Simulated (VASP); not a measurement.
A run of VASP 6.6.1:

The input INCAR:

```
ALGO = Normal
EDIFF = 1E-6
ENCUT = 500
GGA = PS
GGA_COMPAT = F
ISIF = 2
ISMEAR = -1
LASPH = T
LCHARG = T
LELF = T
LREAL = F
LVHAR = T
LWAVE = F
NBANDS = 21
NELM = 120
PREC = Accurate
SIGMA = 0.05
```

File KPOINTS:

```
k-points
0
Gamma
  14 14 8
```

The input POSCAR:

```
Ru
1.0
    2.6876397213      0.0000000000      0.0000000000
   -1.3438198606      2.3275642749      0.0000000000
    0.0000000000      0.0000000000      4.2531615502
Ru
2
Direct
    0.3333333333      0.6666666667      0.2500000000
    0.6666666667      0.3333333333      0.7500000000
```

Potentials or basis: VASP PAW PBE potentials, release 64 (Ru_pv).

Launch:

```bash
$ cat potpaw_PBE.64/Ru_pv/POTCAR > POTCAR
$ mpirun -np 1 vasp_std > vasp.out
```

Hardware: 1 thread of Intel(R) Xeon(R) Processor (Emerald Rapids) (shared host).

**Question.** Estimate the wall time of this run.

**Answer.** Run time: 64 s on 1 thread of Intel(R) Xeon(R) Processor (Emerald Rapids) (shared host), peak memory 0.17 GiB. Counts: scf iterations 11, k points 120.
